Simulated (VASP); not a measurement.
Input of a VASP 6.6.1 run:

The input INCAR:

```
SYSTEM = Lu
PREC = Accurate
ENCUT = 520
EDIFF = 1E-7
ISMEAR = -1
SIGMA = 0.05
LREAL = .FALSE.
LASPH = .TRUE.
NELM = 60
ALGO = Normal
ISIF = 2
LWAVE = .FALSE.
LCHARG = .FALSE.
GGA = PE
NBANDS = 32
```

Contents of KPOINTS:

```
Automatic mesh
0
G
  11 11 6
  0 0 0
```

POSCAR

```
Lu
1.0
    3.5098988894      0.0000000000      0.0000000000
   -1.7549494447      3.0396616030      0.0000000000
    0.0000000000      0.0000000000      5.5666000000
Lu
2
Direct
    0.3333333333      0.6666666667      0.2500000000
    0.6666666667      0.3333333333      0.7500000000
```

Potentials or basis: VASP PAW PBE potentials, release 64 (Lu).

Run with:

```bash
$ cat potpaw_PBE.64/Lu/POTCAR > POTCAR
$ mpirun -np 1 vasp_std > vasp.out
```

Task: What does it give for the pressure?

Result: -0.8 GPa.

Task: Estimate the band gap on the k mesh.

Result: Zero (bands 25 and 26 overlap by 1.74 eV).

Stress tensor (GPa, compression positive):
```
-0.40  0.00  0.00
 0.00 -0.40  0.00
 0.00  0.00 -1.57
```

Caveat: spin-orbit coupling is left out, which moves the levels of the heavy elements.

Cost: the PBE single point behind this (2 atoms in its input) took 2.6 min of wall time on one MPI rank of Intel Xeon 8481C. The host was shared with other jobs.
